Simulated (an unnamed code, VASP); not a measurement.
Two plane-wave programs on Rh

INCAR

```
PREC = Accurate
ENCUT = 520
EDIFF = 1E-6
ISMEAR = 0
SIGMA = 0.15
LREAL = False
LASPH = True
NELM = 60
ALGO = Fast
ISIF = 2
LWAVE = False
LCHARG = False
GGA = PS
NBANDS = 14
```

KPOINTS

```
Automatic mesh
0
Gamma
  22 22 22
```

Contents of POSCAR:

```
Rh
1.0
    0.0000000000      1.9015500000      1.9490887500
    1.9015500000      0.0000000000      1.9490887500
    1.9015500000      1.9015500000      0.0000000000
Rh
1
Direct
    0.0000000000      0.0000000000      0.0000000000
```

Input for the unnamed code:

```yaml
crystal:
  lattice:
    - [0.0, 1.90155, 1.94908875]
    - [1.90155, 0.0, 1.94908875]
    - [1.90155, 1.90155, 0.0]
  atoms:
    - { symbol: Rh, position: [0.0, 0.0, 0.0] }
basis:
  ecutwfc: 420
kpoints:
  mp_grid: { grid: [22, 22, 22] }
hamiltonian:
  xc: pbesol
scf:
  occupations: { method: gaussian, width: 0.15 }
output:
  forces: true
  stress: true
  eigenvalues: true
```

Change from the starting cell: strain +0.000 along x and y, +0.025 along z, atoms carried along.

Alike in both runs: task single point; functional PBEsol; k mesh 22 × 22 × 22; occupations gaussian, width 0.15 eV; no spin polarisation.

```csv
,VASP,unnamed code
version,VASP 6.6.1,unnamed code
potentials or method,"VASP PAW PBE potentials, release 64 (Rh_pv)","scalar-relativistic, plane waves, PAW"
plane-wave cutoff (eV),520,420
valence electrons in the cell,15,17
```

The unnamed code gave:

* gap on the k mesh at the Fermi level (eV): none
* pressure (GPa): -11.2
* traceless stress, the component that is largest in VASP (GPa): -3.85

Question: What did VASP give for the same quantities?

Answer: gap on the k mesh at the Fermi level (eV): none; pressure (GPa): -11.3; traceless stress, the component that is largest in VASP (GPa): -3.84.

VASP's potentials were made for PBE, not for PBEsol. A gap of «none» marks a metal or a gap that the smearing closes. VASP's potentials hold 15 valence electrons a cell and the unnamed code's 17, so a difference there can come from the potentials and not from the codes.

How long it took:

|  | unnamed code | VASP |
| --- | --- | --- |
| wall time | 5.2 s | not given |
| run on | 1 thread | 1 core |
| processor | Intel Xeon Platinum 8488C (Sapphire Rapids) | Intel Xeon Platinum 8375C (Ice Lake) |
| launch command | `dft run input.yaml --threads 1 --pin off --max-ram 2560MiB --backend cpu --events-out ev --progress --plain --runs-dir out` | `mpirun -np 1 vasp_std > vasp.out` |

Each time is that of a single run on a shared host, so it is rough. A time includes anything else that the run computed. The unnamed code was a development build. These times show the scale of the cost.
